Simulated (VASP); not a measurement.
Write the native input for VASP 6.6.1 that does the following.

- Task: single point
- Functional: LDA
- Potentials or basis: VASP PAW LDA potentials, release 64 (B, N)
- Cutoff: 520 eV
- k mesh: 9 × 9 × 1
- Occupations: gaussian, width 0.1 eV
- Spin: no spin polarisation
- Dipole correction: yes
- Further INCAR settings: ALGO = Normal; EDIFF = 1e-06; NBANDS = 11; NELMDL = -8

The structure of BN lies in POSCAR:

```
BN
1.0
    2.6304372260      0.0000000000      0.0000000000
   -1.3152186130      2.2780254608      0.0000000000
    0.0000000000      0.0000000000     28.0000000000
B N
1 1
Direct
    0.3333333333      0.6666666667      0.5055357143
    0.6666666667      0.3333333333      0.4944642857
```

The input as run:

INCAR

```
SYSTEM = BN
  PREC = Accurate
  ENCUT = 520
  EDIFF = 1E-6
  ISMEAR = 0
  SIGMA = 0.1
  LREAL = .False.
  LASPH = .True.
  NELM = 120
  ALGO = Normal
  ISIF = 2
  LWAVE = .False.
  LCHARG = .False.
  LDIPOL = .True.
  IDIPOL = 3
  DIPOL = 0.5 0.5 0.500
  NBANDS = 11
  GGA_COMPAT = .False.
  NELMDL = -8
```

KPOINTS

```
regular mesh
0
Gamma
  9 9 1
  0 0 0
```

Potentials or basis: VASP PAW LDA potentials, release 64 (B, N).

Run with:

```sh
$ cat potpaw_LDA.64/B/POTCAR potpaw_LDA.64/N/POTCAR > POTCAR
$ mpirun -np 1 vasp_std > vasp.out
```

Results of the run:

```
Largest force          : 4.661 eV/Å
Band gap on the k mesh : 3.75 eV, direct
```

It took 21 s on 1 thread of AMD EPYC 9R45 96-Core Processor (Zen 5), on a shared host, peak memory 0.18 GiB.
